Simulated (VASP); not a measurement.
# WC (Fm-3m) in VASP: further runs, part 2 of 2

VASP 6.6.1. The steps go on from the part before.

### 3 Single point, r2SCAN

This run uses another cell than the first one, of 10.81 Å³/atom.

File POSCAR:

```
WC
1.0
    0.0000000000      2.2108061772      2.2108061772
    2.2108061772      0.0000000000      2.2108061772
    2.2108061772      2.2108061772      0.0000000000
W C
1 1
Direct
    0.0000000000      0.0000000000      0.0000000000
    0.5000000000      0.5000000000      0.5000000000
```

File INCAR.step1:

```
ALGO = Normal
EDIFF = 1E-5
ENCUT = 1430
GGA = PE
GGA_COMPAT = F
ISMEAR = -1
LASPH = T
LCHARG = F
LREAL = F
LWAVE = T
NBANDS = 16
NELM = 120
PREC = Accurate
SIGMA = 0.1
```

File INCAR.step2:

```
ALGO = Normal
EDIFF = 1E-6
ENCUT = 1430
GGA_COMPAT = F
ISIF = 2
ISMEAR = -1
ISTART = 1
LASPH = T
LCHARG = T
LELF = T
LMIXTAU = T
LREAL = F
LVHAR = T
LWAVE = F
METAGGA = R2SCAN
NBANDS = 16
NELM = 120
PREC = Accurate
SIGMA = 0.1
```

File KPOINTS:

```
k-points
0
Gamma
  11 11 11
```

Potentials or basis: VASP PAW PBE potentials, release 64 (W_sv, C_h).

Started as:

```bash
$ cat potpaw_PBE.64/W_sv/POTCAR potpaw_PBE.64/C_h/POTCAR > POTCAR
$ cp INCAR.step1 INCAR
$ mpirun -np 1 vasp_std > vasp.out
$ cp INCAR.step2 INCAR
$ mpirun -np 1 vasp_std > vasp.out
```

OUTCAR:

```text
EDIFF = 1E-6
   ENCUT = 1430
   ISIF = 2
   ISMEAR = -1
   ISTART = 1
   LASPH = T
   LREAL = F
   METAGGA = R2SCAN
   NELM = 120
   PREC = Accurate

 ion  position               nearest neighbor table
   1  0.000  0.000  0.000-   2 2.21   2 2.21   2 2.21   2 2.21   2 2.21   2 2.21
   2  0.500  0.500  0.500-   1 2.21   1 2.21   1 2.21   1 2.21   1 2.21   1 2.21

  LATTYP: Found a face centered cubic cell.
 ALAT       =     4.4216123544

  Lattice vectors:

 A1 = (   0.0000000000,   2.2108061772,   2.2108061772)
 A2 = (   2.2108061772,   0.0000000000,   2.2108061772)
 A3 = (   2.2108061772,   2.2108061772,   0.0000000000)

Analysis of symmetry for initial positions (statically):
=====================================================================
 Subroutine PRICEL returns:
 Original cell was already a primitive cell.

 Routine SETGRP: Setting up the symmetry group for a
 face centered cubic supercell.

 Subroutine GETGRP returns: Found 48 space group operations
 (whereof 48 operations were pure point group operations)
 out of a pool of 48 trial point group operations.

The static configuration has the point symmetry O_h .

Analysis of symmetry for dynamics (positions and initial velocities):
=====================================================================
 Subroutine PRICEL returns:
 Original cell was already a primitive cell.

 Routine SETGRP: Setting up the symmetry group for a
 face centered cubic supercell.

 Subroutine GETGRP returns: Found 48 space group operations
 (whereof 48 operations were pure point group operations)
 out of a pool of 48 trial point group operations.

The dynamic configuration has the point symmetry O_h .

 Subroutine INISYM returns: Found 48 space group operations
 (whereof 48 operations are pure point group operations),
 and found     1 'primitive' translations

----------------------------------------------------------------------------------------

                                     Primitive cell

[... 109 lines left out ...]
     AMIX     =   0.40;   BMIX     =  1.00
     AMIX_MAG =   1.60;   BMIX_MAG =  1.00
  volume/ion in A,a.u.               =      10.81        72.92
  Fermi-wavevector in a.u.,A,eV,Ry     =   1.540299  2.910743 32.280103  2.372521
  Thomas-Fermi vector in A             =   2.646406
   LORBIT       =      0    0 simple, 1 ext, 2 COOP (PROOUT), +10 PAW based schemes
   METAGGA = R2SCAN    functional components
   LHFCALC =     F    Hartree Fock is set to
   AEXX    =    0.0000 exact exchange contribution
   IVDW    =     0    specifies the selected vdW correction
   LEPSILON=     F    determine dielectric tensor
   LRPA    =     F    only Hartree local field effects (RPA)
 non-spin polarized calculation
  energy-cutoff  :     1430.00
  volume of cell :       21.61
 maximum number of plane-waves:      2691
   NGX = 19   NGY = 19   NGZ = 19

 number of electron      18.0000000 magnetization

 Free energy of the ion-electron system (eV)
  ---------------------------------------------------
  ext. energy  EPLUGINS =         0.00000000
  ---------------------------------------------------
  free energy    TOTEN  =       -60.61651360 eV

  energy without entropy =      -60.57574012  energy(sigma->0) =      -60.59612686

 E-fermi :  12.3594     XC(G=0): -14.6930

 val. band max:       12.3441864611   @ k =  -0.2727   0.4545   0.1818
 cond. band min:      12.3947294852   @ k =   0.4545   0.0909   0.0000
 fundamental gap:      0.0505430241
 Fermi energy:        12.3594358904

 k-point     1 :       0.0000    0.0000    0.0000
  band No.  band energies     occupation
      1     -65.1264      2.00000
      2     -28.4647      2.00000
      3     -28.4647      2.00000
      4     -28.4647      2.00000
      5      -4.1337      2.00000
      6       9.6037      2.00000
[... 433 lines left out ...]
      3     -28.5921      2.00000
      4     -28.4920      2.00000
      5      -2.0206      2.00000
      6       5.2735      2.00000
[... 8 lines left out ...]
     15      25.6471      0.00000
     16      26.4853      0.00000

 [... further k-points ...]

------------------------ aborting loop because EDIFF is reached ----------------------------------------

  FORCE on cell =-STRESS in cart. coord.  units (eV):
  Direction    XX          YY          ZZ          XY          YZ          ZX
  --------------------------------------------------------------------------------------
  -------------------------------------------------------------------------------------
  Total       -1.6182711     -1.6182711     -1.6182711      0.0000000     -0.0000000      0.0000000
  in kB     -119.9719901   -119.9719901   -119.9719901      0.0000000     -0.0000000      0.0000000
  external PRESSURE =    -119.9719901 kB  Pullay stress =       0.0000000 kB

 VOLUME and BASIS-vectors are now :
 -----------------------------------------------------------------------------
  energy-cutoff  :     1430.00
  volume of cell :       21.61
      direct lattice vectors                 reciprocal lattice vectors
     0.000000000  2.210806177  2.210806177    -0.226161843  0.226161843  0.226161843
     2.210806177  0.000000000  2.210806177     0.226161843 -0.226161843  0.226161843
     2.210806177  2.210806177  0.000000000     0.226161843  0.226161843 -0.226161843

 POSITION                                       TOTAL-FORCE (eV/Angst)
 -----------------------------------------------------------------------------------
      0.00000      0.00000      0.00000        -0.000000     -0.000000      0.000000
      2.21081      2.21081      2.21081         0.000000      0.000000     -0.000000
 -----------------------------------------------------------------------------------
    total drift:                                0.000000     -0.000000     -0.000000

  FREE ENERGIE OF THE ION-ELECTRON SYSTEM (eV)
  ---------------------------------------------------
  free  energy   TOTEN  =       -60.6165136014 eV

  energy  without entropy=      -60.5757401234  energy(sigma->0) =      -60.59612686
```

OSZICAR.step1:

```text
N       E                     dE             d eps       ncg     rms          rms(c)
DAV:   1     0.176461433495E+03    0.17646E+03   -0.16822E+04  1792   0.256E+03
DAV:   2    -0.182300955100E+02   -0.19469E+03   -0.18723E+03  2192   0.524E+02
DAV:   3    -0.249777792854E+02   -0.67477E+01   -0.66341E+01  1952   0.775E+01
DAV:   4    -0.250351516144E+02   -0.57372E-01   -0.57358E-01  2264   0.800E+00
DAV:   5    -0.250355178145E+02   -0.36620E-03   -0.36620E-03  2048   0.664E-01    0.291E+01
DAV:   6    -0.216742447273E+02    0.33613E+01   -0.86867E+00  2456   0.277E+01    0.712E+00
DAV:   7    -0.215843598856E+02    0.89885E-01   -0.56061E-01  1800   0.630E+00    0.591E+00
DAV:   8    -0.215581393891E+02    0.26220E-01   -0.97673E-02  2088   0.292E+00    0.132E+00
DAV:   9    -0.215562196287E+02    0.19198E-02   -0.37894E-03  1904   0.649E-01    0.983E-02
DAV:  10    -0.215561528361E+02    0.66793E-04   -0.50579E-04  2216   0.242E-01    0.209E-02
DAV:  11    -0.215561546773E+02   -0.18412E-05   -0.15625E-05  1488   0.415E-02
   1 F= -.21556155E+02 E0= -.21534933E+02  d E =-.424427E-01
```

It took 3.6 min on 1 thread of AMD EPYC 9R45 (Zen 5), shared host; peak memory 0.3 GiB.

Results:

| Item | Value |
| --- | --- |
| Free energy | -60.6165 eV |
| Pressure | -12.0 GPa |
| Band gap on the k mesh | zero (bands 9 and 10 overlap by 3.09 eV) |

Levels at points of the mesh, in eV from the Fermi level:
```tsv
k point	band 6	band 7	band 8	band 9	band 10	band 11	band 12	band 13
(0.00, 0.00, 0.00)	-2.76	-2.76	-2.76	-1.12	-1.12	-1.12	-1.01	-1.01
```

Caveat: the cell stands under tension; the PAW data sets were made with another functional, which shifts forces and pressure a little; spin-orbit coupling is left out, which moves the levels of the heavy elements.

### 4 Single point, r2SCAN

This run uses another cell than the first one, of 10.02 Å³/atom.

File POSCAR:

```
WC
1.0
    0.0000000000      2.1555126834      2.1555126834
    2.1555126834      0.0000000000      2.1555126834
    2.1555126834      2.1555126834      0.0000000000
W C
1 1
Direct
    0.0000000000      0.0000000000      0.0000000000
    0.5000000000      0.5000000000      0.5000000000
```

File INCAR.step1:

```
SYSTEM = WC
PREC = Accurate ; ENCUT = 1430
ISMEAR = -1 ; SIGMA = 0.1
LREAL = .FALSE. ; LASPH = .TRUE.
NELM = 120 ; NBANDS = 16
GGA = PE ; ALGO = Normal
EDIFF = 1E-5 ; LWAVE = .TRUE.
LCHARG = .FALSE. ; GGA_COMPAT = .FALSE.
```

File INCAR.step2:

```
SYSTEM = WC
PREC = Accurate ; ENCUT = 1430
EDIFF = 1E-6 ; ISMEAR = -1
SIGMA = 0.1 ; LREAL = .FALSE.
LASPH = .TRUE. ; NELM = 120
ALGO = Normal ; ISIF = 2
LWAVE = .FALSE. ; LCHARG = .TRUE.
METAGGA = R2SCAN ; LMIXTAU = .TRUE.
LELF = .TRUE. ; LVHAR = .TRUE.
NBANDS = 16 ; ISTART = 1
GGA_COMPAT = .FALSE.
```

File KPOINTS:

```
regular mesh
0
G
  11 11 11
  0 0 0
```

Potentials or basis: VASP PAW PBE potentials, release 64 (W_sv, C_h).

Started as:

```bash
$ cat potpaw_PBE.64/W_sv/POTCAR potpaw_PBE.64/C_h/POTCAR > POTCAR
$ cp INCAR.step1 INCAR
$ mpirun -np 1 vasp_std > vasp.out
$ cp INCAR.step2 INCAR
$ mpirun -np 1 vasp_std > vasp.out
```

OUTCAR:

```text
SYSTEM = WC
   PREC = Accurate
   ENCUT = 1430
   EDIFF = 1E-6
   ISMEAR = -1
   LREAL = .FALSE.
   LASPH = .TRUE.
   NELM = 120
   ISIF = 2
   METAGGA = R2SCAN
   ISTART = 1

 ion  position               nearest neighbor table
   1  0.000  0.000  0.000-   2 2.16   2 2.16   2 2.16   2 2.16   2 2.16   2 2.16
   2  0.500  0.500  0.500-   1 2.16   1 2.16   1 2.16   1 2.16   1 2.16   1 2.16

  LATTYP: Found a face centered cubic cell.
 ALAT       =     4.3110253668

  Lattice vectors:

 A1 = (   0.0000000000,   2.1555126834,   2.1555126834)
 A2 = (   2.1555126834,   0.0000000000,   2.1555126834)
 A3 = (   2.1555126834,   2.1555126834,   0.0000000000)

Analysis of symmetry for initial positions (statically):
=====================================================================
 Subroutine PRICEL returns:
 Original cell was already a primitive cell.

 Routine SETGRP: Setting up the symmetry group for a
 face centered cubic supercell.

 Subroutine GETGRP returns: Found 48 space group operations
 (whereof 48 operations were pure point group operations)
 out of a pool of 48 trial point group operations.

The static configuration has the point symmetry O_h .

Analysis of symmetry for dynamics (positions and initial velocities):
=====================================================================
 Subroutine PRICEL returns:
 Original cell was already a primitive cell.

 Routine SETGRP: Setting up the symmetry group for a
 face centered cubic supercell.

 Subroutine GETGRP returns: Found 48 space group operations
 (whereof 48 operations were pure point group operations)
 out of a pool of 48 trial point group operations.

The dynamic configuration has the point symmetry O_h .

 Subroutine INISYM returns: Found 48 space group operations
 (whereof 48 operations are pure point group operations),
 and found     1 'primitive' translations

----------------------------------------------------------------------------------------

                                     Primitive cell

  volume of cell :      20.0300

  direct lattice vectors                    reciprocal lattice vectors
     0.000000000  2.155512683  2.155512683    -0.231963376  0.231963376  0.231963376
     2.155512683  0.000000000  2.155512683     0.231963376 -0.231963376  0.231963376
     2.155512683  2.155512683  0.000000000     0.231963376  0.231963376 -0.231963376

  length of vectors
     3.048355271  3.048355271  3.048355271     0.401772353  0.401772353  0.401772353

  position of ions in fractional coordinates (direct lattice)
     0.000000000  0.000000000  0.000000000
     0.500000000  0.500000000  0.500000000

  ion indices of the primitive-cell ions
   primitive index   ion index
                 1           1
                 2           2

----------------------------------------------------------------------------------------

 KPOINTS: regular mesh

Automatic generation of k-mesh.
 Grid dimensions read from file:
 generate k-points for:   11   11   11

 Generating k-lattice:

  Cartesian coordinates                     Fractional coordinates (reciprocal lattice)
    -0.021087580  0.021087580  0.021087580     0.090909091  0.000000000  0.000000000
     0.021087580 -0.021087580  0.021087580     0.000000000  0.090909091  0.000000000
     0.021087580  0.021087580 -0.021087580     0.000000000  0.000000000  0.090909091

  Length of vectors
     0.036524759  0.036524759  0.036524759

  Shift w.r.t. Gamma in fractional coordinates (k-lattice)
     0.000000000  0.000000000  0.000000000

 Subroutine IBZKPT returns following result:
 ===========================================

 Found     56 irreducible k-points:

 Following reciprocal coordinates:
            Coordinates               Weight
  0.000000  0.000000  0.000000      1.000000
  0.090909  0.000000  0.000000      8.000000
  0.181818  0.000000  0.000000      8.000000
  0.272727  0.000000  0.000000      8.000000
  0.363636  0.000000  0.000000      8.000000
  0.454545  0.000000  0.000000      8.000000
[... 16 lines left out ...]
 -0.272727  0.181818  0.000000     24.000000
 -0.181818  0.181818  0.000000     12.000000
 [... further k-points ...]
   k-points           NKPTS =     56   k-points in BZ     NKDIM =     56   number of bands    NBANDS=     16
   number of dos      NEDOS =    301   number of ions     NIONS =      2
   total plane-waves  NPLWV =  64000
   dimension x,y,z NGX =    40 NGY =   40 NGZ =   40
   dimension x,y,z NGXF=    80 NGYF=   80 NGZF=   80
   ions per type =               1   1
   NGX,Y,Z   is equivalent  to a cutoff of  21.81, 21.81, 21.81 a.u.
   NGXF,Y,Z  is equivalent  to a cutoff of  43.63, 43.63, 43.63 a.u.
 SYSTEM =  WC
   PREC   = accura    normal or accurate (medium, high low for compatibility)
   ISTART =      1    job   : 0-new  1-cont  2-samecut
   ICHARG =      0    charge: 1-file 2-atom 10-const
   ISPIN  =      1    spin polarized calculation?
   LNONCOLLINEAR =      F non collinear calculations
   LSORBIT =      F    spin-orbit coupling
   LASPH  =      T    aspherical Exc in radial PAW
   ENCUT  = 1430.0 eV 105.10 Ry   10.25 a.u.   9.40  9.40  9.40*2*pi/ulx,y,z
   NELM   =    120;   NELMIN=  2; NELMDL=  0     # of ELM steps
   EDIFF  = 0.1E-05   stopping-criterion for ELM
   LREAL  =      F    real-space projection
   EDIFFG = 0.1E-04   stopping-criterion for IOM
   NSW    =      0    number of steps for IOM
   IBRION =     -1    ionic relax: 0-MD 1-quasi-New 2-CG
   NFREE  =      0    steps in history (QN), initial steepest desc. (CG)
   ISIF   =      2    stress and relaxation
   ISYM   =      2    0-nonsym 1-usesym 2-fastsym
   POTIM  = 0.5000    time-step for ionic-motion
   TEBEG  =    0.0;   TEEND  =   0.0 temperature during run
   PSTRESS=    0.0 pullay stress
   NELECT =      18.0000    total number of electrons
   NUPDOWN=      -1.0000    fix difference up-down
   EMIN   =  10.00;   EMAX   =-10.00  energy-range for DOS
   EFERMI =   0.00;   METHOD = LEGACY
   ISMEAR =    -1;   SIGMA  =   0.10  broadening in eV -4-tet -1-fermi 0-gaus
   EFERMI_NEDOS =   21; number of points for ismear=-14 and -15
   IALGO  =     38    algorithm
   IMIX   =      4    mixing-type and parameters
     AMIX     =   0.40;   BMIX     =  1.00
     AMIX_MAG =   1.60;   BMIX_MAG =  1.00
  volume/ion in A,a.u.               =      10.02        67.58
  Fermi-wavevector in a.u.,A,eV,Ry     =   1.579811  2.985410 33.957451  2.495802
  Thomas-Fermi vector in A             =   2.680134
   LORBIT       =      0    0 simple, 1 ext, 2 COOP (PROOUT), +10 PAW based schemes
   METAGGA = R2SCAN    functional components
   LHFCALC =     F    Hartree Fock is set to
   AEXX    =    0.0000 exact exchange contribution
   IVDW    =     0    specifies the selected vdW correction
   LEPSILON=     F    determine dielectric tensor
   LRPA    =     F    only Hartree local field effects (RPA)
 non-spin polarized calculation
  energy-cutoff  :     1430.00
  volume of cell :       20.03
 maximum number of plane-waves:      2482
 NGX is ok and might be reduce to    40

 number of electron      18.0000000 magnetization

 Free energy of the ion-electron system (eV)
  ---------------------------------------------------
  ext. energy  EPLUGINS =         0.00000000
  ---------------------------------------------------
  free energy    TOTEN  =       -60.59834880 eV

  energy without entropy =      -60.56079520  energy(sigma->0) =      -60.57957200

 E-fermi :  13.5636     XC(G=0): -15.1903

 val. band max:       13.5386201122   @ k =  -0.2727   0.4545   0.1818
 cond. band min:      13.6058308453   @ k =   0.4545   0.0909   0.0000
 fundamental gap:      0.0672107332
 Fermi energy:        13.5635962819

 k-point     1 :       0.0000    0.0000    0.0000
  band No.  band energies     occupation
      1     -63.8794      2.00000
      2     -27.2064      2.00000
      3     -27.2064      2.00000
      4     -27.2064      2.00000
      5      -3.6292      2.00000
      6      10.5030      2.00000
[... 8 lines left out ...]
     15      24.0622      0.00000
     16      38.3423      0.00000
[... 419 lines left out ...]
 k-point    24 :      -0.1818    0.1818    0.0000
  band No.  band energies     occupation
      1     -63.8438      2.00000
      2     -27.6245      2.00000
      3     -27.3760      2.00000
      4     -27.2409      2.00000
      5      -1.2966      2.00000
      6       5.9645      2.00000
[... 8 lines left out ...]
     15      27.4054      0.00000
     16      28.6417      0.00000

 [... further k-points ...]

------------------------ aborting loop because EDIFF is reached ----------------------------------------

  FORCE on cell =-STRESS in cart. coord.  units (eV):
  Direction    XX          YY          ZZ          XY          YZ          ZX
  --------------------------------------------------------------------------------------
  -------------------------------------------------------------------------------------
  Total        2.1819253      2.1819253      2.1819253     -0.0000000     -0.0000000      0.0000000
  in kB      174.5294497    174.5294497    174.5294497     -0.0000000     -0.0000000      0.0000000
  external PRESSURE =     174.5294497 kB  Pullay stress =       0.0000000 kB

 VOLUME and BASIS-vectors are now :
 -----------------------------------------------------------------------------
  energy-cutoff  :     1430.00
  volume of cell :       20.03
      direct lattice vectors                 reciprocal lattice vectors
     0.000000000  2.155512683  2.155512683    -0.231963376  0.231963376  0.231963376
     2.155512683  0.000000000  2.155512683     0.231963376 -0.231963376  0.231963376
     2.155512683  2.155512683  0.000000000     0.231963376  0.231963376 -0.231963376

 POSITION                                       TOTAL-FORCE (eV/Angst)
 -----------------------------------------------------------------------------------
      0.00000      0.00000      0.00000        -0.000000     -0.000000      0.000000
      2.15551      2.15551      2.15551         0.000000      0.000000      0.000000
 -----------------------------------------------------------------------------------
    total drift:                                0.000000     -0.000000     -0.000000

  FREE ENERGIE OF THE ION-ELECTRON SYSTEM (eV)
  ---------------------------------------------------
  free  energy   TOTEN  =       -60.5983488029 eV

  energy  without entropy=      -60.5607952013  energy(sigma->0) =      -60.57957200
```

It took 2.4 min on 1 thread of AMD EPYC 9R45 (Zen 5), shared host; peak memory 0.3 GiB.

Results:

| Item | Value |
| --- | --- |
| Free energy | -60.5983 eV |
| Pressure | 17.5 GPa |
| Band gap on the k mesh | zero (bands 9 and 10 overlap by 3.47 eV) |

Levels at points of the mesh, in eV from the Fermi level:
```tsv
k point	band 5	band 6	band 7	band 8	band 9	band 10	band 11	band 12	band 13	band 14
(0.00, 0.00, 0.00)	-17.19	-3.06	-3.06	-3.06	-1.28	-1.28	-1.28	-1.09	-1.09	7.62
```

Caveat: the cell stands under pressure; the PAW data sets were made with another functional, which shifts forces and pressure a little; spin-orbit coupling is left out, which moves the levels of the heavy elements.

### 5 Overview

```tsv
cell	gap on the mesh (eV)	pressure (GPa)
a = 3.101 Å, angles 60.0°, 2 atoms	none	-3.5
a = 3.127 Å, angles 60.0°, 2 atoms	none	-12.0
a = 3.048 Å, angles 60.0°, 2 atoms	none	17.5
```

Alike in all rows: task single point; level r2SCAN; potentials or basis VASP PAW PBE potentials, release 64 (W_sv, C_h); no spin polarisation; k mesh 11 × 11 × 11; cutoff (eV) 1430; smearing fermi-dirac 0.1 eV.

Caveats: the PAW data sets were made with another functional, which shifts forces and pressure a little; spin-orbit coupling is left out, which moves the levels of the heavy elements; the cell stands under tension (at least some runs); the cell stands under pressure (at least some runs).

Absolute energies hang on the potentials; compare differences alone.

The gap in the log of VASP goes by the Fermi energy; the results here count the filled bands.